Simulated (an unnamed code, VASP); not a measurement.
Cd3Ga2O in VASP and in the unnamed code

```
Cd Ga O
1.0
     4.18863    0.00000    0.00000
     0.00000    4.18863    0.00000
     0.00000    0.00000    7.49056
Cd Ga O
3 2 1
Direct
  0.50000 0.50000 0.50000
  0.50000 0.50000 0.19222
  0.50000 0.50000 0.80778
  0.00000 0.50000 0.50000
  0.50000 0.00000 0.50000
  0.00000 0.00000 0.50000
```

Alike in both runs: task relaxation of cell and atoms; functional PBE; k mesh 4 × 4 × 2; occupations gaussian, width 0.1 eV; no spin polarisation.

```csv
,VASP,unnamed code
version,VASP 6.6.1,unnamed code
potentials or method,"VASP PAW PBE potentials, release 64 (Cd_sv_GW, Ga_d, O)","scalar-relativistic, plane waves, PAW"
plane-wave cutoff (eV),700,420
valence electrons in the cell,92,92
```

|  | VASP | unnamed code | unnamed code less VASP |
| --- | --- | --- | --- |
| gap on the k mesh at the Fermi level, each at its own relaxed structure (eV) | none | none | - |
| relaxed volume (Å³/atom) | 34.16 | 35.39 | +1.230 |
| relaxed length of the cell vector where the two differ most in proportion (Å) | 8.217 | 8.321 | +0.1043 |

A gap of «none» marks a metal or a gap that the smearing closes.

The k mesh is coarse, so the values compare programs but aren't converged. Noted on VASP's run: the volume moved by over 15 %.

Run times:

- unnamed code: 163 s of wall time on 1 thread of an Intel Xeon at 2.5 GHz (Skylake/Cascade Lake), started by `dft run input.yaml --threads 1 --pin off --max-ram 2560MiB --backend cpu --events-out ev --progress --plain --runs-dir out`.

Each run was timed once on a shared host, so it is rough. The unnamed code's time covers its whole relaxation, of 11 steps. The unnamed code was a development build.
